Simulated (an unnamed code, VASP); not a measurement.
NiSb: VASP beside the unnamed code

The input INCAR:

```
SYSTEM = NiSb
PREC = Accurate
ENCUT = 600
EDIFF = 1E-6
ISMEAR = 0
SIGMA = 0.1
LREAL = .False.
LASPH = .True.
NELM = 80
ALGO = Normal
ISIF = 3
LWAVE = .False.
LCHARG = .False.
GGA = PE
IBRION = 2
NSW = 100
EDIFFG = -0.01
```

Contents of KPOINTS:

```
Automatic mesh
0
Gamma
  12 12 10
  0 0 0
```

The input POSCAR:

```
NiSb
1.0
    3.9399999606      0.0000000000      0.0000000000
   -1.9699999803      3.4121400568      0.0000000000
    0.0000000000      0.0000000000      5.1400000000
Ni Sb
2 2
Direct
    0.0000000000      0.0000000000      0.0000000000
    0.0000000000      0.0000000000      0.5000000000
    0.3333333333      0.6666666667      0.2500000000
    0.6666666667      0.3333333333      0.7500000000
```

Input for the unnamed code:

```yaml
crystal:
  lattice:
    - [3.9399999606, 0.0, 0.0]
    - [-1.9699999803, 3.4121400568, 0.0]
    - [0.0, 0.0, 5.14]
  atoms:
    - { symbol: Ni, position: [0.0, 0.0, 0.0] }
    - { symbol: Ni, position: [0.0, 0.0, 0.5] }
    - { symbol: Sb, position: [0.3333333333, 0.6666666667, 0.25] }
    - { symbol: Sb, position: [0.6666666667, 0.3333333333, 0.75] }
basis:
  ecutwfc: 420
kpoints:
  mp_grid: { grid: [12, 12, 10] }
hamiltonian:
  xc: pbe
scf:
  occupations: { method: gaussian, width: 0.1 }
output:
  forces: true
  stress: true
  eigenvalues: true
  write_density: true
  write_potential: true
  elf: true
  volumetric_format: npy
relax:
  adjacent_minimum: "off"
  f_tol: 0.01
  max_steps: 80
  cell: { stress_tol: 0.05 }
```

Alike in both runs: task relaxation of cell and atoms; functional PBE; k mesh 12 × 12 × 10; occupations gaussian, width 0.1 eV; no spin polarisation.

|  | VASP | unnamed code |
| --- | --- | --- |
| version | VASP 6.6.1 | unnamed code |
| potentials or method | VASP PAW PBE potentials, release 64 (Ni, Sb) | scalar-relativistic, plane waves, PAW |
| plane-wave cutoff (eV) | 600 | 420 |
| valence electrons in the cell | 30 | 66 |

```tsv
	VASP	unnamed code	unnamed code less VASP
gap on the k mesh at the Fermi level, each at its own relaxed structure (eV)	none	none	-
relaxed volume (Å³/atom)	17.64	17.65	+0.013
relaxed length of the cell vector where the two differ most in proportion (Å)	5.163	5.157	-0.0064
```

A gap of «none» marks a metal or a gap that the smearing closes. VASP's potentials hold 30 valence electrons a cell and the unnamed code's 66, so a difference there can come from the potentials and not from the codes.

Neither program's run includes spin-orbit coupling.

How long it took:

|  | VASP | unnamed code |
| --- | --- | --- |
| wall time | not given | 62 s |
| run on | 1 core | 1 thread |
| processor | Intel Xeon Platinum 8259CL (Skylake/Cascade Lake) | Intel Xeon Platinum 8375C (Ice Lake) |
| launch command | `mpirun -np 1 vasp_std > vasp.out` | `dft run input.yaml --threads 1 --pin off --max-ram 2560MiB --backend cpu --events-out ev --progress --plain --runs-dir out` |

Each time is that of a single run on a host shared with other jobs, which can slow it. The unnamed code's time covers its whole relaxation, of 4 steps. The unnamed code was a development build. These times show the scale of the cost.
